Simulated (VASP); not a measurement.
# AlN (F-43m) in VASP: single point with PBE

Aim: the single point of AlN with PBE.

Everything below comes from runs of VASP 6.6.1. Logs are shortened: lines on timing, memory, paths and dates and some standing lists are left out, and cuts for length are marked.

## Step 1: The cell of the first run

It takes space group F-43m (No. 216, cubic). Conventional cell: a = 4.403 Å, b = 4.403 Å, c = 4.403 Å, α = 90.00°, β = 90.00°, γ = 90.00°. Within 2.5 Å of Al (site symmetry -43m) lie 4 N at 1.91 Å. Within 2.5 Å of N (site symmetry -43m) lie 4 Al at 1.91 Å.

## Step 2: Single point, PBE

The input, INCAR:

```
PREC = Accurate
ENCUT = 600
EDIFF = 1E-6
ISMEAR = 0
SIGMA = 0.05
LREAL = False
LASPH = True
NELM = 120
ALGO = Normal
ISIF = 2
LWAVE = False
LCHARG = True
GGA = PE
LELF = True
LVHAR = True
NBANDS = 36
GGA_COMPAT = False
```

The input, KPOINTS:

```
regular mesh
0
Gamma
  8 4 4
```

The input, POSCAR:

```
AlN
1.0
    3.1135143366      0.0000000000      0.0000000000
    0.0000000000      7.6265214316      0.0000000000
    0.0000000000      0.0000000000      5.3927650212
Al N
6 6
Direct
    0.0000000000      0.0000000000      0.0000000000
    0.0000000000      0.3333333333      0.6666666667
    0.0000000000      0.6666666667      0.3333333333
    0.5000000000      0.0000000000      0.5000000000
    0.5000000000      0.3333333333      0.1666666667
    0.5000000000      0.6666666667      0.8333333333
    0.0000000000      0.9166666667      0.3333333333
    0.0000000000      0.2500000000      1.0000000000
    0.0000000000      0.5833333333      0.6666666667
    0.5000000000      0.5833333333      0.1666666667
    0.5000000000      0.9166666667      0.8333333333
    0.5000000000      0.2500000000      0.5000000000
```

Potentials or basis: VASP PAW PBE potentials, release 64 (Al, N).

Started as:

```sh
$ cat potpaw_PBE.64/Al/POTCAR potpaw_PBE.64/N/POTCAR > POTCAR
$ mpirun -np 1 vasp_std > vasp.out
```

OUTCAR:

```text
PREC = Accurate
   ENCUT = 600
   EDIFF = 1E-6
   ISMEAR = 0
   LREAL = False
   LASPH = True
   NELM = 120
   ISIF = 2
   GGA = PE

 ion  position               nearest neighbor table
   1  0.000  0.000  0.000-   7 1.91  11 1.91  11 1.91   8 1.91   2 3.11   3 3.11   5 3.11   5 3.11
                             6 3.11   6 3.11   4 3.11   4 3.11   4 3.11   4 3.11
   2  0.000  0.333  0.667-   8 1.91  12 1.91  12 1.91   9 1.91   1 3.11   4 3.11   4 3.11   5 3.11
                             5 3.11   5 3.11   5 3.11   6 3.11   6 3.11   3 3.11
   3  0.000  0.667  0.333-  10 1.91  10 1.91   7 1.91   9 1.91   1 3.11   4 3.11   4 3.11   6 3.11
                             6 3.11   6 3.11   6 3.11   5 3.11   5 3.11   2 3.11
   4  0.500  0.000  0.500-  11 1.91   7 1.91   7 1.91  12 1.91   5 3.11   6 3.11   2 3.11   2 3.11
                             3 3.11   3 3.11   1 3.11   1 3.11   1 3.11   1 3.11
   5  0.500  0.333  0.167-  12 1.91   8 1.91   8 1.91  10 1.91   4 3.11   1 3.11   1 3.11   2 3.11
                             2 3.11   2 3.11   2 3.11   3 3.11   3 3.11   6 3.11
   6  0.500  0.667  0.833-   9 1.91   9 1.91  11 1.91  10 1.91   4 3.11   1 3.11   1 3.11   3 3.11
                             3 3.11   3 3.11   3 3.11   2 3.11   2 3.11   5 3.11
   7  0.000  0.917  0.333-   1 1.91   4 1.91   4 1.91   3 1.91
   8  0.000  0.250  0.000-   2 1.91   5 1.91   5 1.91   1 1.91
   9  0.000  0.583  0.667-   6 1.91   6 1.91   2 1.91   3 1.91
  10  0.500  0.583  0.167-   3 1.91   3 1.91   5 1.91   6 1.91
  11  0.500  0.917  0.833-   4 1.91   1 1.91   1 1.91   6 1.91
  12  0.500  0.250  0.500-   5 1.91   2 1.91   2 1.91   4 1.91

  LATTYP: Found a simple orthorhombic cell.
 ALAT       =     3.1135143366
 B/A-ratio  =     1.7320508076
 C/A-ratio  =     2.4494897428

  Lattice vectors:

 A1 = (  -3.1135143366,   0.0000000000,   0.0000000000)
 A2 = (   0.0000000000,   0.0000000000,   5.3927650212)
 A3 = (   0.0000000000,   7.6265214316,   0.0000000000)

Analysis of symmetry for initial positions (statically):
=====================================================================
 Subroutine PRICEL returns following result:

  LATTYP: Found a face centered cubic cell.
 ALAT       =     4.4031742013

  Lattice vectors:

 A1 = (  -1.5567571683,   2.5421738103,   0.8987941704)
 A2 = (  -3.1135143366,   0.0000000000,   0.0000000000)
 A3 = (  -1.5567571683,   0.0000000000,   2.6963825106)

   6 primitive cells build up your supercell.

 Routine SETGRP: Setting up the symmetry group for a
 simple orthorhombic supercell.

 Subroutine GETGRP returns: Found  2 space group operations
 (whereof  2 operations were pure point group operations)
 out of a pool of  8 trial point group operations.

The static configuration has the point symmetry C_1h.

Analysis of symmetry for dynamics (positions and initial velocities):
=====================================================================
 Subroutine PRICEL returns following result:

  LATTYP: Found a face centered cubic cell.
 ALAT       =     4.4031742013

  Lattice vectors:

 A1 = (  -1.5567571683,   2.5421738103,   0.8987941704)
 A2 = (  -3.1135143366,   0.0000000000,   0.0000000000)
 A3 = (  -1.5567571683,   0.0000000000,   2.6963825106)

   6 primitive cells build up your supercell.

 Routine SETGRP: Setting up the symmetry group for a
 simple orthorhombic supercell.

 Subroutine GETGRP returns: Found  2 space group operations
 (whereof  2 operations were pure point group operations)
 out of a pool of  8 trial point group operations.

The dynamic configuration has the point symmetry C_1h.

 Subroutine INISYM returns: Found  2 space group operations
 (whereof  2 operations are pure point group operations),
 and found     6 'primitive' translations

----------------------------------------------------------------------------------------

                                     Primitive cell

  volume of cell :      21.3421

  direct lattice vectors                    reciprocal lattice vectors
    -1.556757168  2.542173810  0.898794170     0.000000000  0.393364134  0.000000000
    -3.113514337  0.000000000  0.000000000    -0.321180471 -0.131121378 -0.185433631
    -1.556757168  0.000000000  2.696382511     0.000000000 -0.131121378  0.370867262

  length of vectors
     3.113514336  3.113514337  3.113514337     0.393364134  0.393364134  0.393364134

  position of ions in fractional coordinates (direct lattice)
     0.000000000  0.000000000  0.000000000
     0.750000000  0.750000000  0.750000000

  ion indices of the primitive-cell ions
   primitive index   ion index
                 1           1
                 2           8

----------------------------------------------------------------------------------------

 KPOINTS: regular mesh

Automatic generation of k-mesh.
 Grid dimensions read from file:
 generate k-points for:    8    4    4

 Generating k-lattice:

  Cartesian coordinates                     Fractional coordinates (reciprocal lattice)
     0.040147559  0.000000000  0.000000000     0.125000000  0.000000000  0.000000000
     0.000000000  0.032780345  0.000000000     0.000000000  0.250000000  0.000000000
     0.000000000  0.000000000  0.046358408     0.000000000  0.000000000  0.250000000

  Length of vectors
     0.040147559  0.032780345  0.046358408

  Shift w.r.t. Gamma in fractional coordinates (k-lattice)
     0.000000000  0.000000000  0.000000000

 Subroutine IBZKPT returns following result:
 ===========================================

 Found     50 irreducible k-points:

 Following reciprocal coordinates:
            Coordinates               Weight
  0.000000  0.000000  0.000000      1.000000
  0.125000  0.000000  0.000000      2.000000
  0.250000  0.000000  0.000000      2.000000
  0.375000  0.000000  0.000000      2.000000
  0.500000  0.000000  0.000000      1.000000
  0.000000  0.250000  0.000000      2.000000
[... 16 lines left out ...]
  0.125000  0.250000  0.250000      4.000000
 -0.125000 -0.250000  0.250000      4.000000
 [... further k-points ...]
   k-points           NKPTS =     50   k-points in BZ     NKDIM =     50   number of bands    NBANDS=     36
   number of dos      NEDOS =    301   number of ions     NIONS =     12
   total plane-waves  NPLWV =  86016
   dimension x,y,z NGX =    28 NGY =   64 NGZ =   48
   dimension x,y,z NGXF=    56 NGYF=  128 NGZF=   96
   ions per type =               6   6
   NGX,Y,Z   is equivalent  to a cutoff of  14.95, 13.95, 14.80 a.u.
   NGXF,Y,Z  is equivalent  to a cutoff of  29.90, 27.90, 29.59 a.u.
 SYSTEM =  unknown system
   PREC   = accura    normal or accurate (medium, high low for compatibility)
   ISTART =      0    job   : 0-new  1-cont  2-samecut
   ICHARG =      2    charge: 1-file 2-atom 10-const
   ISPIN  =      1    spin polarized calculation?
   LNONCOLLINEAR =      F non collinear calculations
   LSORBIT =      F    spin-orbit coupling
   LASPH  =      T    aspherical Exc in radial PAW
   ENCUT  =  600.0 eV  44.10 Ry    6.64 a.u.   6.22 15.23 10.77*2*pi/ulx,y,z
   NELM   =    120;   NELMIN=  2; NELMDL= -5     # of ELM steps
   EDIFF  = 0.1E-05   stopping-criterion for ELM
   LREAL  =      F    real-space projection
   EDIFFG = 0.1E-04   stopping-criterion for IOM
   NSW    =      0    number of steps for IOM
   IBRION =     -1    ionic relax: 0-MD 1-quasi-New 2-CG
   NFREE  =      0    steps in history (QN), initial steepest desc. (CG)
   ISIF   =      2    stress and relaxation
   ISYM   =      2    0-nonsym 1-usesym 2-fastsym
   POTIM  = 0.5000    time-step for ionic-motion
   TEBEG  =    0.0;   TEEND  =   0.0 temperature during run
   PSTRESS=    0.0 pullay stress
   NELECT =      48.0000    total number of electrons
   NUPDOWN=      -1.0000    fix difference up-down
   EMIN   =  10.00;   EMAX   =-10.00  energy-range for DOS
   EFERMI =   0.00;   METHOD = LEGACY
   ISMEAR =     0;   SIGMA  =   0.05  broadening in eV -4-tet -1-fermi 0-gaus
   EFERMI_NEDOS =   21; number of points for ismear=-14 and -15
   IALGO  =     38    algorithm
   IMIX   =      4    mixing-type and parameters
     AMIX     =   0.40;   BMIX     =  1.00
     AMIX_MAG =   1.60;   BMIX_MAG =  1.00
  volume/ion in A,a.u.               =      10.67        72.01
  Fermi-wavevector in a.u.,A,eV,Ry     =   1.180390  2.230614 18.957286  1.393321
  Thomas-Fermi vector in A             =   2.316684
   LORBIT       =      0    0 simple, 1 ext, 2 COOP (PROOUT), +10 PAW based schemes
   GGA     = PE    functional components
   LHFCALC =     F    Hartree Fock is set to
   AEXX    =    0.0000 exact exchange contribution
   IVDW    =     0    specifies the selected vdW correction
   LEPSILON=     F    determine dielectric tensor
   LRPA    =     F    only Hartree local field effects (RPA)
 non-spin polarized calculation
 Gauss-broadening in eV      SIGMA  =   0.05
  energy-cutoff  :      600.00
  volume of cell :      128.05
 maximum number of plane-waves:      4308
 NGX is ok and might be reduce to    28

 number of electron      47.9999994 magnetization

 Free energy of the ion-electron system (eV)
  ---------------------------------------------------
  ext. energy  EPLUGINS =         0.00000000
  ---------------------------------------------------
  free energy    TOTEN  =       -89.09341283 eV

  energy without entropy =      -89.09341283  energy(sigma->0) =      -89.09341283

 E-fermi :   5.9608     XC(G=0): -10.8292

 val. band max:        5.7446037942   @ k =   0.0000   0.0000   0.0000
 cond. band min:       9.0501504611   @ k =   0.5000   0.0000   0.5000
 fundamental gap:      3.3055466669
 Fermi energy:         5.9607812300

 k-point     1 :       0.0000    0.0000    0.0000
  band No.  band energies     occupation
      1      -9.0986      2.00000
      2      -7.7587      2.00000
      3      -7.7587      2.00000
      4      -7.0003      2.00000
      5      -7.0003      2.00000
      6      -6.5079      2.00000
[... 28 lines left out ...]
     35      15.9496      0.00000
     36      17.3155      0.00000
[... 866 lines left out ...]
      6      -6.5244      2.00000
[... 28 lines left out ...]
     35      16.0332      0.00000
     36      16.4049      0.00000

 [... further k-points ...]

------------------------ aborting loop because EDIFF is reached ----------------------------------------

  FORCE on cell =-STRESS in cart. coord.  units (eV):
  Direction    XX          YY          ZZ          XY          YZ          ZX
  --------------------------------------------------------------------------------------
  -------------------------------------------------------------------------------------
  Total       -0.3056273     -0.3076134     -0.3069353      0.0000000     -0.0001163      0.0000000
  in kB       -3.8239650     -3.8488143     -3.8403302      0.0000000     -0.0014553      0.0000000
  external PRESSURE =      -3.8377032 kB  Pullay stress =       0.0000000 kB

 VOLUME and BASIS-vectors are now :
 -----------------------------------------------------------------------------
  energy-cutoff  :      600.00
  volume of cell :      128.05
      direct lattice vectors                 reciprocal lattice vectors
     3.113514337  0.000000000  0.000000000     0.321180471  0.000000000  0.000000000
     0.000000000  7.626521432  0.000000000     0.000000000  0.131121378  0.000000000
     0.000000000  0.000000000  5.392765021     0.000000000  0.000000000  0.185433631

 POSITION                                       TOTAL-FORCE (eV/Angst)
 -----------------------------------------------------------------------------------
      0.00000      0.00000      0.00000        -0.000000     -0.000086      0.000002
      0.00000      2.54217      3.59518        -0.000000     -0.000086      0.000002
      0.00000      5.08435      1.79759         0.000000     -0.000086      0.000002
      1.55676      0.00000      2.69638         0.000000     -0.000086      0.000002
      1.55676      2.54217      0.89879        -0.000000     -0.000086      0.000002
      1.55676      5.08435      4.49397        -0.000000     -0.000086      0.000002
      0.00000      6.99098      1.79759        -0.000000      0.000086     -0.000002
      0.00000      1.90663      0.00000         0.000000      0.000086     -0.000002
      0.00000      4.44880      3.59518         0.000000      0.000086     -0.000002
      1.55676      4.44880      0.89879        -0.000000      0.000086     -0.000002
      1.55676      6.99098      4.49397        -0.000000      0.000086     -0.000002
      1.55676      1.90663      2.69638         0.000000      0.000086     -0.000002
 -----------------------------------------------------------------------------------
    total drift:                                0.000000      0.000004      0.000053

  FREE ENERGIE OF THE ION-ELECTRON SYSTEM (eV)
  ---------------------------------------------------
  free  energy   TOTEN  =       -89.0934128330 eV

  energy  without entropy=      -89.0934128329  energy(sigma->0) =      -89.09341283
```

It took 4.8 min on 1 thread of Oxide Virtual Turin-like, shared host; peak memory 0.36 GiB.

Results:

| Property | Result |
| --- | --- |
| Free energy | -89.0934 eV |
| Pressure | -0.4 GPa |
| Band gap on the k mesh | 3.31 eV |

A k mesh can miss the band edges.
